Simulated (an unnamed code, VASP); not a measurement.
Co in VASP and in the unnamed code

```xyz
1
Lattice="2.4930 0.0000 0.0000 -1.2465 2.1590 0.0000 0.0000 0.0000 13.0000" Properties=species:S:1:pos:R:3 pbc="T T T"
Co    0.0000    0.0000    6.5000
```

Alike in both runs: task single point; functional PBE; k mesh 15 × 15 × 1; occupations fermi-dirac, width 0.1 eV; collinear spin.

|  | VASP | unnamed code |
| --- | --- | --- |
| version | VASP 6.6.1 | unnamed code |
| potentials or method | VASP PAW PBE potentials, release 64 (Co), cutoff 520 eV | all-electron LAPW, scalar-relativistic |

The unnamed code gave:

```
net moment per atom (μB)                                      : 1.85
size of the moment on the site where the two differ most (μB) : 1.93
```

Problem. What did VASP give for the same quantities?

Solution. net moment per atom (μB): 1.83; size of the moment on the site where the two differ most (μB): 1.89.

Site moments also hang on the region over which each program counts them. The unnamed code ran all-electron here, and VASP with PAW potentials.

Run times:

- unnamed code: 20 s of wall time on 2 threads of an AMD EPYC 7R43 (Zen 3), started by `dft run input.yaml --threads 2 --pin off --max-ram 6144MiB --backend cpu --events-out ev --progress --plain --runs-dir out`.

Each run was timed once on a shared host, so it is rough. A run may also have computed things that aren't shown. The unnamed code was a development build.
